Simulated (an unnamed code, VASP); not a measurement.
Fe in VASP and in the unnamed code

```
Fe
1.0
    -1.37460    1.37460    1.37460
     1.37460   -1.37460    1.37460
     1.37460    1.37460   -1.37460
Fe
1
Direct
  0.00000 0.00000 0.00000
```

Alike in both runs: task single point; functional LDA; k mesh 16 × 16 × 16; occupations fermi-dirac, width 0.1 eV; collinear spin.

|  | VASP | unnamed code |
| --- | --- | --- |
| version | VASP 6.6.1 | unnamed code |
| potentials or method | VASP PAW LDA potentials, release 64 (Fe_sv), cutoff 600 eV | plane waves (420 eV) with PAW, scalar-relativistic |
| valence electrons in the cell | 16 | 16 |

```tsv
	VASP	unnamed code	unnamed code less VASP
pressure (GPa)	-4.2	0.2	+4.44
net moment per atom (μB)	1.93	1.97	+0.046
size of the moment on the site where the two differ most (μB)	1.89	1.97	+0.081
```

LDA's correlation is that of Perdew and Zunger in VASP and of Perdew and Wang (1992) in the unnamed code. Site moments also hang on the region over which each program counts them. One of these differences is far larger than is usual between the two programs; its cause wasn't traced.

Time and hardware:

|  | VASP | unnamed code |
| --- | --- | --- |
| wall time | not given | 2.4 s |
| run on | 1 core | 2 threads |
| processor | Intel Xeon 6975P-C (Granite Rapids) | Arm Neoverse V1 |
| launch command | `mpirun -np 1 vasp_std > vasp.out` | `dft run input.yaml --threads 2 --pin off --max-ram 5120MiB --backend cpu --events-out ev --progress --plain --runs-dir out` |

Each run was timed once on a host shared with other jobs, which can slow it. A run may also have computed things that aren't shown. The unnamed code was a development build. These times show the scale of the cost.
